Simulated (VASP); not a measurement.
The system is Be3Te2O.

```xyz
6
Lattice="5.6050 0.0000 0.0000 -2.8025 4.8541 0.0000 0.0000 0.0000 3.3956" Properties=species:S:1:pos:R:3 pbc="T T T"
Be    2.8025    0.0000    1.6978
Be    1.4013    2.4270    1.6978
Be   -1.4013    2.4270    1.6978
Te    0.0000    3.2361    0.0000
Te    2.8025    1.6180    0.0000
O     0.0000    0.0000    0.0000
```

The cell was generated, and may not be a known phase.

| Property | Result |
| --- | --- |
| Program | VASP 6.6.1 |
| Task | relaxation of cell and atoms |
| Functional | PBE |
| Potentials or basis | VASP PAW PBE potentials, release 64 (Be, Te, O) |
| Cutoff | 600 eV |
| k mesh | 3 × 3 × 4 |
| Occupations | gaussian, width 0.15 eV |
| Spin | no spin polarisation |

At the start: pressure 18.4 GPa; volume 15.40 Å³/atom.

Q: Where does the relaxation end?

A: Over 7 steps the energy falls by 195.5 meV/atom and the volume is 20.08 Å³/atom (+30.4 %); space group P6/mmm (No. 191, to 0.1 Å) before and after.

The path:
| step | energy change (eV) | largest force (eV/Å) | pressure (GPa) | volume (Å³) |
| --- | --- | --- | --- | --- |
| 1 | 0.0000 | 0.0000 | 18.37 | 92.39 |
| 2 | -0.9454 | 0.0000 | -2.01 | 118.03 |
| 3 | -0.9935 | 0.0000 | 0.65 | 112.25 |
| 4 | -1.1127 | 0.0000 | 0.64 | 114.74 |
| 5 | -1.1667 | 0.0000 | 0.90 | 118.09 |
| 6 | -1.1677 | 0.0000 | 0.89 | 117.76 |
| 7 | -1.1728 | 0.0000 | -0.24 | 120.48 |

Final structure:
```xyz
6
Lattice="6.2660 0.0000 0.0000 -3.1330 5.4265 0.0000 0.0000 0.0000 3.5433" Properties=species:S:1:pos:R:3 pbc="T T T"
Be    3.1330    0.0000    1.7716
Be    1.5665    2.7133    1.7716
Be   -1.5665    2.7133    1.7716
Te    0.0000    3.6177    0.0000
Te    3.1330    1.8088    3.5433
O     0.0000    0.0000    0.0000
```

Caveat: the k points lie up to 0.44 Å⁻¹ apart in the final cell; the volume moved by over 15 % at a fixed basis, so the end points are rough.

Time and hardware: the PBE cell relaxation behind this (6 atoms in its input) took 2.5 min of wall time on one MPI rank of Intel Xeon 8481C. The command was `mpirun -np 1 vasp_std > vasp.out`. The host was shared, so the time is rough.
